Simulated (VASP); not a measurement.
# SnO2 (rutile type) (P4_2/mnm) in VASP: further runs, part 2 of 2

VASP 6.6.1. Earlier steps stand in the parts before.

## (4) Single point, r2SCAN (7.49 Å³/atom)

This run uses another cell than the first one, of 7.49 Å³/atom.

POSCAR reads:

```
SnO2
1.0
    3.8643013652      0.0000000000      0.0000000000
    0.0000000000      3.8643013652      0.0000000000
    0.0000000000      0.0000000000      3.0109771242
Sn O
2 4
Direct
    0.0000000000      0.0000000000      0.0000000000
    0.5000000000      0.5000000000      0.5000000000
    0.3134873093      0.3134873093      0.0000000000
    0.6865126907      0.6865126907      0.0000000000
    0.8134873093      0.1865126907      0.5000000000
    0.1865126907      0.8134873093      0.5000000000
```

INCAR.step1 reads:

```
PREC = Accurate ; ENCUT = 520
ISMEAR = -1 ; SIGMA = 0.05
LREAL = False ; LASPH = True
NELM = 100 ; NBANDS = 35
GGA = PE ; ALGO = Normal
EDIFF = 1E-4 ; LWAVE = True
LCHARG = False
```

INCAR.step2 reads:

```
PREC = Accurate ; ENCUT = 520
EDIFF = 1E-6 ; ISMEAR = -1
SIGMA = 0.05 ; LREAL = False
LASPH = True ; NELM = 100
ALGO = Normal ; ISIF = 2
LWAVE = False ; LCHARG = True
METAGGA = R2SCAN ; LMIXTAU = True
LELF = True ; LVHAR = True
NBANDS = 35 ; ISTART = 1
```

KPOINTS reads:

```
Automatic mesh
0
Gamma
  7 7 10
```

Potentials or basis: VASP PAW PBE potentials, release 64 (Sn_d, O).

Launch:

```sh
cat potpaw_PBE.64/Sn_d/POTCAR potpaw_PBE.64/O/POTCAR > POTCAR
cp INCAR.step1 INCAR
mpirun -np 1 vasp_std > vasp.out
cp INCAR.step2 INCAR
mpirun -np 1 vasp_std > vasp.out
```

OUTCAR:

```text
PREC = Accurate
   ENCUT = 520
   EDIFF = 1E-6
   ISMEAR = -1
   LREAL = False
   LASPH = True
   NELM = 100
   ISIF = 2
   METAGGA = R2SCAN
   ISTART = 1

 ion  position               nearest neighbor table
   1  0.000  0.000  0.000-   3 1.71   4 1.71   5 1.82   6 1.82   5 1.82   6 1.82   2 3.12   2 3.12
                             2 3.12   2 3.12   2 3.12   2 3.12   2 3.12   2 3.12
   2  0.500  0.500  0.500-   5 1.71   6 1.71   3 1.82   4 1.82   3 1.82   4 1.82   1 3.12   1 3.12
                             1 3.12   1 3.12   1 3.12   1 3.12   1 3.12   1 3.12
   3  0.313  0.313  0.000-   1 1.71   2 1.82   2 1.82
   4  0.687  0.687  0.000-   1 1.71   2 1.82   2 1.82
   5  0.813  0.187  0.500-   2 1.71   1 1.82   1 1.82
   6  0.187  0.813  0.500-   2 1.71   1 1.82   1 1.82

  LATTYP: Found a simple tetragonal cell.
 ALAT       =     3.8643013652
 C/A-ratio  =     0.7791776157

  Lattice vectors:

 A1 = (   3.8643013652,   0.0000000000,   0.0000000000)
 A2 = (   0.0000000000,   3.8643013652,   0.0000000000)
 A3 = (   0.0000000000,   0.0000000000,   3.0109771242)

Analysis of symmetry for initial positions (statically):
[... 188 lines left out ...]
 Fermi energy:        14.9323185709

 k-point     1 :       0.0000    0.0000    0.0000
  band No.  band energies     occupation
      1     -11.6917      2.00000
      2     -11.4531      2.00000
      3      -7.9313      2.00000
      4      -7.3474      2.00000
      5      -7.2984      2.00000
      6      -7.2984      2.00000
[... 901 lines left out ...]
     34      29.5842      0.00000
     35      30.0626      0.00000

 [... further k-points ...]

------------------------ aborting loop because EDIFF is reached ----------------------------------------

  FORCE on cell =-STRESS in cart. coord.  units (eV):
  Direction    XX          YY          ZZ          XY          YZ          ZX
  --------------------------------------------------------------------------------------
  -------------------------------------------------------------------------------------
  Total       79.6507955     79.6507955     81.1311443     -0.0000000      0.0000000      0.0000000
  in kB     2838.2540578   2838.2540578   2891.0043912     -0.0000000      0.0000000      0.0000000
  external PRESSURE =    2855.8375023 kB  Pullay stress =       0.0000000 kB

 VOLUME and BASIS-vectors are now :
 -----------------------------------------------------------------------------
  energy-cutoff  :      520.00
  volume of cell :       44.96
      direct lattice vectors                 reciprocal lattice vectors
     3.864301365  0.000000000  0.000000000     0.258778989  0.000000000  0.000000000
     0.000000000  3.864301365  0.000000000     0.000000000  0.258778989  0.000000000
     0.000000000  0.000000000  3.010977124     0.000000000  0.000000000  0.332118099

 POSITION                                       TOTAL-FORCE (eV/Angst)
 -----------------------------------------------------------------------------------
      0.00000      0.00000      0.00000         0.000000      0.000000     -0.000000
      1.93215      1.93215      1.50549         0.000000      0.000000     -0.000000
      1.21141      1.21141      0.00000        -0.204401     -0.204401      0.000000
      2.65289      2.65289      0.00000         0.204401      0.204401     -0.000000
      3.14356      0.72074      1.50549        -0.204401      0.204401     -0.000000
      0.72074      3.14356      1.50549         0.204401     -0.204401     -0.000000
 -----------------------------------------------------------------------------------
    total drift:                               -0.000000      0.000000      0.000000

  FREE ENERGIE OF THE ION-ELECTRON SYSTEM (eV)
  ---------------------------------------------------
  free  energy   TOTEN  =       -68.0735457256 eV

  energy  without entropy=      -68.0735457255  energy(sigma->0) =      -68.07354573
```

OUTCAR.step1:

```text
PREC = Accurate
   ENCUT = 520
   ISMEAR = -1
   LREAL = False
   LASPH = True
   NELM = 100
[... 1152 lines left out ...]
      2.65289      2.65289      0.00000         0.151168      0.151168      0.000000
      3.14356      0.72074      1.50549        -0.151168      0.151168      0.000000
      0.72074      3.14356      1.50549         0.151168     -0.151168      0.000000
 -----------------------------------------------------------------------------------
    total drift:                               -0.000000      0.000000      0.000000

  FREE ENERGIE OF THE ION-ELECTRON SYSTEM (eV)
  ---------------------------------------------------
  free  energy   TOTEN  =       -19.7781589560 eV

  energy  without entropy=      -19.7781589559  energy(sigma->0) =      -19.77815896
```

It took 3.5 min on 1 thread of AMD EPYC 9R45 (Zen 5), shared host; peak memory 0.18 GiB.

What came out:

- Free energy: -68.0735 eV
- Pressure: 285.6 GPa
- Largest force: 0.289 eV/Å
- Band gap on the k mesh: 6.76 eV (least direct gap 8.33 eV)

Forces in eV/Å, atoms in the order of the input:
```
Sn   0.000  0.000  0.000
Sn   0.000  0.000  0.000
O   -0.204 -0.204  0.000
O    0.204  0.204  0.000
O   -0.204  0.204  0.000
O    0.204 -0.204  0.000
```

Stress tensor (GPa, compression positive):
```
283.83   0.00   0.00
  0.00 283.83   0.00
  0.00   0.00 289.10
```

Caveat: the stress differs along the axes, from 284 to 289 GPa; the PAW data sets were made with another functional, which shifts forces and pressure a little; spin-orbit coupling is left out, which moves the levels of the heavy elements. A k mesh can miss the band edges.

## (5) Single point, r2SCAN

This run uses another cell than the first one, of 8.70 Å³/atom.

POSCAR reads:

```
SnO2
1.0
    4.1544795227      0.0000000000      0.0000000000
    0.0000000000      4.1544795227      0.0000000000
    0.0000000000      0.0000000000      3.0252202186
Sn O
2 4
Direct
    0.0000000000      0.0000000000      0.0000000000
    0.5000000000      0.5000000000      0.5000000000
    0.3076595518      0.3076595518      0.0000000000
    0.6923404482      0.6923404482      0.0000000000
    0.8076595518      0.1923404482      0.5000000000
    0.1923404482      0.8076595518      0.5000000000
```

INCAR.step1 reads:

```
SYSTEM = SnO2
PREC = Accurate ; ENCUT = 520
ISMEAR = -1 ; SIGMA = 0.05
LREAL = .FALSE. ; LASPH = .TRUE.
NELM = 100 ; NBANDS = 35
GGA = PE ; ALGO = Normal
EDIFF = 1E-4 ; LWAVE = .TRUE.
LCHARG = .FALSE.
```

INCAR.step2 reads:

```
SYSTEM = SnO2
PREC = Accurate ; ENCUT = 520
EDIFF = 1E-7 ; ISMEAR = -1
SIGMA = 0.05 ; LREAL = .FALSE.
LASPH = .TRUE. ; NELM = 100
ALGO = Normal ; ISIF = 2
LWAVE = .FALSE. ; LCHARG = .TRUE.
METAGGA = R2SCAN ; LMIXTAU = .TRUE.
LELF = .TRUE. ; LVHAR = .TRUE.
NBANDS = 35 ; ISTART = 1
```

KPOINTS reads:

```
regular mesh
0
G
  7 7 10
  0 0 0
```

Launch:

```sh
cat potpaw_PBE.64/Sn_d/POTCAR potpaw_PBE.64/O/POTCAR > POTCAR
cp INCAR.step1 INCAR
mpirun -np 1 vasp_std > vasp.out
cp INCAR.step2 INCAR
mpirun -np 1 vasp_std > vasp.out
```

Run time: 3.7 min. Hardware: 1 thread of AMD EPYC 9R45 (Zen 5), shared host; peak memory 0.2 GiB.

It converged, with:

```
Free energy            : -77.5672 eV
Pressure               : 147.0 GPa
Largest force          : 0.055 eV/Å
Band gap on the k mesh : 5.89 eV (least direct gap 6.22 eV)
```

Forces on the atoms (eV/Å):
```
Sn   0.000  0.000  0.000
Sn   0.000  0.000  0.000
O   -0.039 -0.039  0.000
O    0.039  0.039  0.000
O   -0.039  0.039  0.000
O    0.039 -0.039  0.000
```

Stress tensor (GPa, compression positive):
```
146.42   0.00   0.00
  0.00 146.42   0.00
  0.00   0.00 148.09
```

Levels at points of the mesh, in eV from the valence-band top:
| k point | band 24 | band 25 | band 26 | band 27 | band 28 | band 29 |
| --- | --- | --- | --- | --- | --- | --- |
| (0.00, 0.00, 0.00) | -1.21 | -1.21 | -0.33 | 5.89 | 8.13 | 8.13 |
| (0.00, 0.00, 0.50) | -2.67 | -2.01 | -2.01 | 11.24 | 11.24 | 12.80 |

Caveat: the cell stands under pressure; the PAW data sets were made with another functional, which shifts forces and pressure a little; spin-orbit coupling is left out, which moves the levels of the heavy elements.

## (6) Overview

```csv
cell,gap on the mesh (eV),pressure (GPa),largest force (eV/Å)
"a = 4.349, b = 4.349, c = 3.067 Å, 6 atoms, atomic positions A",4.69,80.2,0.02
"a = 3.864, b = 3.864, c = 3.011 Å, 6 atoms, atomic positions B",6.76,285.6,0.29
"a = 4.154, b = 4.154, c = 3.025 Å, 6 atoms, atomic positions C",5.89,147.0,0.06
```

Alike in all rows: task single point; level r2SCAN; potentials or basis VASP PAW PBE potentials, release 64 (Sn_d, O); no spin polarisation; k mesh 7 × 7 × 10; cutoff (eV) 520; smearing fermi-dirac 0.05 eV.

Caveats: the PAW data sets were made with another functional, which shifts forces and pressure a little; spin-orbit coupling is left out, which moves the levels of the heavy elements; the cell stands under pressure (at least some runs); the stress differs along the axes, from 284 to 289 GPa (at least some runs).

Total energies depend on the potentials used, so only differences within one code and one set of settings carry meaning.
